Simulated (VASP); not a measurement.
# SnO (P4/nmm) in VASP: notebook

Runs on SnO. Level: PBE. Tasks: single point.

Program: VASP 6.6.1. These are calculated values, not measurements. Logs are shortened: lines on timing, memory, paths and dates and some standing lists are left out, and cuts for length are marked.

## 1. The cell of the first run

The structure is tetragonal, space group P4/nmm (No. 129). Conventional cell: a = 3.802 Å, b = 3.802 Å, c = 9.372 Å, α = 90.00°, β = 90.00°, γ = 90.00°. Sn (site symmetry 4mm) has 4 O at 2.22 Å within 2.9 Å. Within 2.9 Å of Sn (site symmetry 4mm) lie 4 O at 2.22 Å. O (site symmetry 2mm) has 4 Sn at 2.22 Å and 4 O at 2.69 Å within 2.9 Å.

## 2. Single point, PBE (the distance across one plane changed)

Input file INCAR:

```
  ALGO = Normal
  EDIFF = 1E-6
  ENCUT = 520
  GGA = PE
  ISIF = 2
  ISMEAR = 0
  LASPH = True
  LCHARG = False
  LREAL = False
  LWAVE = False
  NBANDS = 50
  NELM = 100
  PREC = Accurate
  SIGMA = 0.15
```

Input file KPOINTS:

```
k-points
0
Gamma
  12 12 5
```

Input file POSCAR:

```
SnO
1.0
   -3.8020000000      0.0000000000      0.0000000000
    0.0000000000     -3.8020000000      0.0000000000
    0.0000000000      0.0000000000      9.3720000000
Sn O
4 4
Direct
    0.0000000000      0.5000000000      0.8970749040
    0.0000000000      0.5000000000      0.3810697823
    0.5000000000      0.0000000000      0.1349353393
    0.5000000000      0.0000000000      0.6509404609
    0.0000000000      0.0000000000      0.7740076825
    0.0000000000      0.0000000000      0.2580025608
    0.5000000000      0.5000000000      0.7740076825
    0.5000000000      0.5000000000      0.2580025608
```

Potentials or basis: VASP PAW PBE potentials, release 64 (Sn_d, O).

Command:

```console
$ cat potpaw_PBE.64/Sn_d/POTCAR potpaw_PBE.64/O/POTCAR > POTCAR
$ mpirun -np 1 vasp_std > vasp.out
```

OUTCAR:

```text
EDIFF = 1E-6
   ENCUT = 520
   GGA = PE
   ISIF = 2
   ISMEAR = 0
   LASPH = True
   LREAL = False
   NELM = 100
   PREC = Accurate

 ion  position               nearest neighbor table
   1  0.000  0.500  0.897-   5 2.22   7 2.22   5 2.22   7 2.22   3 3.49   3 3.49   3 3.49   3 3.49
                             4 3.54   4 3.54   4 3.54   4 3.54
   2  0.000  0.500  0.381-   6 2.22   8 2.22   6 2.22   8 2.22   3 3.54   3 3.54   3 3.54   3 3.54
                             4 3.69   4 3.69   4 3.69   4 3.69
   3  0.500  0.000  0.135-   6 2.22   8 2.22   8 2.22   6 2.22   1 3.49   1 3.49   1 3.49   1 3.49
                             2 3.54   2 3.54   2 3.54   2 3.54
   4  0.500  0.000  0.651-   5 2.22   7 2.22   7 2.22   5 2.22   1 3.54   1 3.54   1 3.54   1 3.54
                             2 3.69   2 3.69   2 3.69   2 3.69
   5  0.000  0.000  0.774-   1 2.22   1 2.22   4 2.22   4 2.22
   6  0.000  0.000  0.258-   2 2.22   3 2.22   2 2.22   3 2.22
   7  0.500  0.500  0.774-   1 2.22   1 2.22   4 2.22   4 2.22
   8  0.500  0.500  0.258-   2 2.22   3 2.22   3 2.22   2 2.22

  LATTYP: Found a simple tetragonal cell.
 ALAT       =     3.8020000000
 C/A-ratio  =     2.4650184114

  Lattice vectors:

 A1 = (  -3.8020000000,   0.0000000000,   0.0000000000)
 A2 = (   0.0000000000,  -3.8020000000,   0.0000000000)
 A3 = (   0.0000000000,   0.0000000000,   9.3720000000)

Analysis of symmetry for initial positions (statically):
=====================================================================
 Subroutine PRICEL returns:
 Original cell was already a primitive cell.

 Routine SETGRP: Setting up the symmetry group for a
 simple tetragonal supercell.

 Subroutine GETGRP returns: Found 16 space group operations
 (whereof  4 operations were pure point group operations)
 out of a pool of 16 trial point group operations.

The static configuration has the point symmetry C_2v.
 The point group associated with its full space group is D_4h.

Analysis of symmetry for dynamics (positions and initial velocities):
=====================================================================
 Subroutine PRICEL returns:
 Original cell was already a primitive cell.

 Routine SETGRP: Setting up the symmetry group for a
 simple tetragonal supercell.

 Subroutine GETGRP returns: Found 16 space group operations
 (whereof  4 operations were pure point group operations)
 out of a pool of 16 trial point group operations.

[... 111 lines left out ...]
   ENCUT  =  520.0 eV  38.22 Ry    6.18 a.u.   7.07  7.07 17.43*2*pi/ulx,y,z
   NELM   =    100;   NELMIN=  2; NELMDL= -5     # of ELM steps
   EDIFF  = 0.1E-05   stopping-criterion for ELM
   LREAL  =      F    real-space projection
[... 7 lines left out ...]
   TEBEG  =    0.0;   TEEND  =   0.0 temperature during run
   PSTRESS=    0.0 pullay stress
   NELECT =      80.0000    total number of electrons
   NUPDOWN=      -1.0000    fix difference up-down
   EMIN   =  10.00;   EMAX   =-10.00  energy-range for DOS
   EFERMI =   0.00;   METHOD = LEGACY
   ISMEAR =     0;   SIGMA  =   0.15  broadening in eV -4-tet -1-fermi 0-gaus
   EFERMI_NEDOS =   21; number of points for ismear=-14 and -15
   IALGO  =     38    algorithm
   IMIX   =      4    mixing-type and parameters
     AMIX     =   0.40;   BMIX     =  1.00
     AMIX_MAG =   1.60;   BMIX_MAG =  1.00
  volume/ion in A,a.u.               =      16.93       114.28
  Fermi-wavevector in a.u.,A,eV,Ry     =   1.373470  2.595483 25.666318  1.886421
  Thomas-Fermi vector in A             =   2.498984
   LORBIT       =      0    0 simple, 1 ext, 2 COOP (PROOUT), +10 PAW based schemes
   GGA     = PE    functional components
   LHFCALC =     F    Hartree Fock is set to
   AEXX    =    0.0000 exact exchange contribution
   IVDW    =     0    specifies the selected vdW correction
   LEPSILON=     F    determine dielectric tensor
   LRPA    =     F    only Hartree local field effects (RPA)
 non-spin polarized calculation
 Gauss-broadening in eV      SIGMA  =   0.15
  energy-cutoff  :      520.00
  volume of cell :      135.47
 maximum number of plane-waves:      3674
   NGX = 15   NGY = 15   NGZ = 35

 number of electron      79.9999986 magnetization

 Free energy of the ion-electron system (eV)
  ---------------------------------------------------
  ext. energy  EPLUGINS =         0.00000000
  ---------------------------------------------------
  free energy    TOTEN  =       -45.25485472 eV

  energy without entropy =      -45.25060470  energy(sigma->0) =      -45.25272971

 E-fermi :   7.6332     XC(G=0): -10.4565

 val. band max:        7.5818842926   @ k =   0.0833   0.0000   0.0000
 cond. band min:       7.7288345255   @ k =   0.4167   0.4167   0.0000
 fundamental gap:      0.1469502330
 Fermi energy:         7.6331883722

 k-point     1 :       0.0000    0.0000    0.0000
  band No.  band energies     occupation
      1     -14.5005      2.00000
      2     -14.4726      2.00000
      3     -14.0751      2.00000
      4     -14.0704      2.00000
      5     -14.0704      2.00000
      6     -14.0487      2.00000
[... 1261 lines left out ...]
     49      13.3334      0.00000
     50      14.4516      0.00000

 [... further k-points ...]

------------------------ aborting loop because EDIFF is reached ----------------------------------------

  FORCE on cell =-STRESS in cart. coord.  units (eV):
  Direction    XX          YY          ZZ          XY          YZ          ZX
  --------------------------------------------------------------------------------------
  -------------------------------------------------------------------------------------
  Total        4.3717422      4.3717422      4.0185762      0.0000000      0.0000000     -0.0000000
  in kB       51.7021527     51.7021527     47.5254548      0.0000000      0.0000000     -0.0000000
  external PRESSURE =      50.3099201 kB  Pullay stress =       0.0000000 kB

 VOLUME and BASIS-vectors are now :
 -----------------------------------------------------------------------------
  energy-cutoff  :      520.00
  volume of cell :      135.47
      direct lattice vectors                 reciprocal lattice vectors
    -3.802000000  0.000000000  0.000000000    -0.263019463  0.000000000  0.000000000
     0.000000000 -3.802000000  0.000000000     0.000000000 -0.263019463  0.000000000
     0.000000000  0.000000000  9.372000000     0.000000000  0.000000000  0.106700811

 POSITION                                       TOTAL-FORCE (eV/Angst)
 -----------------------------------------------------------------------------------
      0.00000     -1.90100      8.40739        -0.000000      0.000000      0.181585
      0.00000     -1.90100      3.57139         0.000000     -0.000000      0.406122
     -1.90100      0.00000      1.26461        -0.000000     -0.000000     -0.181585
     -1.90100      0.00000      6.10061        -0.000000     -0.000000     -0.406122
      0.00000      0.00000      7.25400        -0.000000     -0.000000     -0.059021
      0.00000      0.00000      2.41800         0.000000     -0.000000      0.059021
     -1.90100     -1.90100      7.25400        -0.000000     -0.000000     -0.059021
     -1.90100     -1.90100      2.41800         0.000000      0.000000      0.059021
 -----------------------------------------------------------------------------------
    total drift:                               -0.000000     -0.000000      0.000051

  FREE ENERGIE OF THE ION-ELECTRON SYSTEM (eV)
  ---------------------------------------------------
  free  energy   TOTEN  =       -45.2548547160 eV

  energy  without entropy=      -45.2506047025  energy(sigma->0) =      -45.25272971
```

OSZICAR:

```text
N       E                     dE             d eps       ncg     rms          rms(c)
DAV:   1     0.106996293211E+04    0.10700E+04   -0.37967E+04  9186   0.252E+03
DAV:   2     0.166606166043E+03   -0.90336E+03   -0.86078E+03  8520   0.706E+02
DAV:   3    -0.345965756362E+02   -0.20120E+03   -0.19214E+03  9386   0.252E+02
DAV:   4    -0.518955530785E+02   -0.17299E+02   -0.16951E+02  9880   0.767E+01
DAV:   5    -0.525269512716E+02   -0.63140E+00   -0.62951E+00  9616   0.151E+01    0.163E+01
DAV:   6    -0.451457568317E+02    0.73812E+01   -0.28849E+01 13060   0.493E+01    0.663E+00
DAV:   7    -0.452967795394E+02   -0.15102E+00   -0.45871E+00  9058   0.969E+00    0.372E+00
DAV:   8    -0.452793634968E+02    0.17416E-01   -0.78589E-01 12938   0.514E+00    0.132E+00
DAV:   9    -0.452529482188E+02    0.26415E-01   -0.15056E-01 13060   0.357E+00    0.382E-01
DAV:  10    -0.452564967357E+02   -0.35485E-02   -0.24408E-02 11586   0.142E+00    0.307E-01
DAV:  11    -0.452547097066E+02    0.17870E-02   -0.61206E-03 12380   0.728E-01    0.554E-02
DAV:  12    -0.452548717649E+02   -0.16206E-03   -0.19037E-03 10018   0.199E-01    0.552E-02
DAV:  13    -0.452548594347E+02    0.12330E-04   -0.86714E-05 11450   0.882E-02    0.294E-02
DAV:  14    -0.452548565505E+02    0.28842E-05   -0.10714E-05  8628   0.165E-02    0.138E-02
DAV:  15    -0.452548543756E+02    0.21749E-05   -0.63467E-06  8544   0.195E-02    0.302E-03
DAV:  16    -0.452548547160E+02   -0.34041E-06   -0.78930E-07  5090   0.679E-03
   1 F= -.45254855E+02 E0= -.45252730E+02  d E =-.425001E-02
```

Wall time 10 min (1 thread of Intel Xeon 8259CL, shared host); peak memory 0.5 GiB.

Results:

* Free energy: -45.2549 eV
* Pressure: 5.0 GPa
* Largest force: 0.406 eV/Å
* Band gap on the k mesh: zero (bands 40 and 41 overlap by 0.17 eV)

Forces in eV/Å, atoms in the order of the input:
```
Sn   0.000  0.000  0.182
Sn   0.000  0.000  0.406
Sn   0.000  0.000 -0.182
Sn   0.000  0.000 -0.406
O    0.000  0.000 -0.059
O    0.000  0.000  0.059
O    0.000  0.000 -0.059
O    0.000  0.000  0.059
```

Levels at points of the mesh, in eV from the Fermi level:
| k point | band 37 | band 38 | band 39 | band 40 | band 41 | band 42 | band 43 | band 44 |
| --- | --- | --- | --- | --- | --- | --- | --- | --- |
| (0.00, 0.00, 0.00) | -3.27 | -2.92 | -2.27 | -0.06 | 1.65 | 2.21 | 2.61 | 2.61 |
| (0.50, 0.00, 0.00) | -2.89 | -2.89 | -1.82 | -1.82 | 2.65 | 2.65 | 3.37 | 3.37 |
| (0.50, 0.50, 0.00) | -2.61 | -2.61 | -1.97 | -1.97 | -0.22 | -0.22 | 2.20 | 2.20 |

Caveat: the cell differs from its parent crystal (the distance across one plane changed); the cell stands under pressure; semilocal functionals underestimate gaps, and a narrow one can read as zero; spin-orbit coupling is left out, which moves the levels of the heavy elements.

## 3. Single point, PBE (the distance across one plane changed)

Input file INCAR:

```
PREC = Accurate ; ENCUT = 520
EDIFF = 1E-7 ; ISMEAR = 0
SIGMA = 0.15 ; LREAL = False
LASPH = True ; NELM = 100
ALGO = Normal ; ISIF = 2
LWAVE = False ; LCHARG = False
GGA = PE ; NBANDS = 50
```

Input file KPOINTS:

```
Automatic mesh
0
Gamma
  12 12 5
```

Input file POSCAR:

```
SnO
1.0
   -3.8020000000      0.0000000000      0.0000000000
    0.0000000000     -3.8020000000      0.0000000000
    0.0000000000      0.0000000000      9.5220000000
Sn O
4 4
Direct
    0.0000000000      0.5000000000      0.8829432892
    0.0000000000      0.5000000000      0.3750667927
    0.5000000000      0.0000000000      0.1328097038
    0.5000000000      0.0000000000      0.6406862004
    0.0000000000      0.0000000000      0.7618147448
    0.0000000000      0.0000000000      0.2539382483
    0.5000000000      0.5000000000      0.7618147448
    0.5000000000      0.5000000000      0.2539382483
```

Potentials or basis: VASP PAW PBE potentials, release 64 (Sn_d, O).

Command:

```console
$ cat potpaw_PBE.64/Sn_d/POTCAR potpaw_PBE.64/O/POTCAR > POTCAR
$ mpirun -np 1 vasp_std > vasp.out
```

It took 11 min on 1 thread of Intel Xeon 8259CL, shared host; peak memory 0.51 GiB.

It converged, with:

| Quantity | Value |
| --- | --- |
| Free energy | -45.3101 eV |
| Pressure | 4.7 GPa |
| Largest force | 0.422 eV/Å |
| Band gap on the k mesh | zero (bands 40 and 41 overlap by 0.08 eV) |

Forces on the atoms (eV/Å):
```
Sn   0.000  0.000  0.328
Sn   0.000  0.000  0.422
Sn   0.000  0.000 -0.328
Sn   0.000  0.000 -0.422
O    0.000  0.000 -0.024
O    0.000  0.000  0.024
O    0.000  0.000 -0.024
O    0.000  0.000  0.024
```

Stress tensor (GPa, compression positive):
```
4.96 0.00 0.00
0.00 4.96 0.00
0.00 0.00 4.10
```

Levels at points of the mesh, in eV from the Fermi level:
```
           k point  band 36  band 37  band 38  band 39  band 40  band 41  band 42  band 43  band 44  band 45
(0.00, 0.00, 0.00)    -3.30    -3.30    -3.09    -2.34    -0.08     1.62     2.09     2.72     2.72     3.51
(0.50, 0.00, 0.00)    -4.94    -2.89    -2.89    -1.86    -1.86     2.56     2.56     3.20     3.20     5.23
(0.50, 0.50, 0.00)    -2.64    -2.64    -2.64    -2.01    -2.01    -0.15    -0.15     2.19     2.19     4.10
```

Caveat: the cell differs from its parent crystal (the distance across one plane changed); the cell stands under pressure; semilocal functionals underestimate gaps, and a narrow one can read as zero; spin-orbit coupling is left out, which moves the levels of the heavy elements.

The gap in the log of VASP goes by the Fermi energy; the results here count the filled bands.